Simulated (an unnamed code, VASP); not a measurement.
## SrBrCl in VASP and in the unnamed code

INCAR

```
SYSTEM = SrBrCl
PREC = Accurate ; ENCUT = 400
EDIFF = 1E-6 ; ISMEAR = 0
SIGMA = 0.05 ; LREAL = .FALSE.
LASPH = .TRUE. ; NELM = 120
ALGO = Normal ; ISIF = 2
LWAVE = .FALSE. ; LCHARG = .TRUE.
LDIPOL = .TRUE. ; IDIPOL = 3
DIPOL = 0.5 0.5 0.396 ; GGA = PE
IVDW = 12 ; LELF = .TRUE.
LVHAR = .TRUE. ; LVACPOTAV = .TRUE.
NBANDS = 33 ; GGA_COMPAT = .FALSE.
NELMDL = -8
```

File KPOINTS:

```
regular mesh
0
G
  9 9 1
  0 0 0
```

POSCAR

```
SrBrCl
1.0
    4.2396163994      0.0000000000      0.0000000000
   -2.1198081997      3.6716155041      0.0000000000
    0.0000000000      0.0000000000     24.4307857588
Sr Cl Br
2 2 2
Direct
    0.0000000000      0.0000000000      0.2599750270
    0.1111111111      0.2222222222      0.5316812852
    0.3333333333      0.6666666667      0.3260391605
    0.4444444444      0.8888888889      0.4656171517
    0.3333333333      0.6666666667      0.1841938300
    0.4444444444      0.8888888889      0.6074624822
```

Input for the unnamed code:

```yaml
crystal:
  lattice:
    - [4.2396163994, 0.0, 0.0]
    - [-2.1198081997, 3.6716155041, 0.0]
    - [0.0, 0.0, 24.4307857588]
  atoms:
    - { symbol: Sr, position: [0.0, 0.0, 0.259975027] }
    - { symbol: Cl, position: [0.3333333333, 0.6666666667, 0.3260391605] }
    - { symbol: Br, position: [0.3333333333, 0.6666666667, 0.18419383] }
    - { symbol: Sr, position: [0.1111111111, 0.2222222222, 0.5316812852] }
    - { symbol: Cl, position: [0.4444444444, 0.8888888889, 0.4656171517] }
    - { symbol: Br, position: [0.4444444444, 0.8888888889, 0.6074624822] }
basis:
  ecutwfc: 420
kpoints:
  mp_grid: { grid: [9, 9, 1] }
hamiltonian:
  xc: pbe
  dispersion: d3bj
scf:
  occupations: { method: gaussian, width: 0.05 }
output:
  forces: true
  eigenvalues: true
efield:
  axis: 3
  dipole_correction: true
  ramp_width: 0.04
```

Alike in both runs: task single point; functional PBE; dispersion D3(BJ); k mesh 9 × 9 × 1; occupations gaussian, width 0.05 eV; no spin polarisation.

|  | VASP | unnamed code |
| --- | --- | --- |
| version | VASP 6.6.1 | unnamed code |
| potentials or method | VASP PAW PBE potentials, release 64 (Sr_sv, Cl, Br), cutoff 400 eV | scalar-relativistic, plane waves, PAW |
| valence electrons in the cell | 48 | 48 |

The unnamed code gave:

```
gap on the k mesh at the Fermi level (eV) : 4.45
least direct gap on the mesh (eV)         : 4.47
rms of the force components (eV/Å)        : 0.026
```

Q: What did VASP give for the same quantities?

A: gap on the k mesh at the Fermi level (eV): 4.46; least direct gap on the mesh (eV): 4.48; rms of the force components (eV/Å): 0.021.

How long it took:

|  | VASP | unnamed code |
| --- | --- | --- |
| wall time | not given | 31 s |
| run on | 1 core | 1 thread |
| processor | Intel Xeon 8259CL | Arm Neoverse V2 |
| launch command | `mpirun -np 1 vasp_std > vasp.out` | `dft run input.yaml --threads 1 --pin off --max-ram 3072MiB --backend cpu --events-out ev --progress --plain --runs-dir out` |

Each run was timed once on a shared host, so it is rough. A time includes anything else that the run computed. The unnamed code was a development build. These times show the scale of the cost.
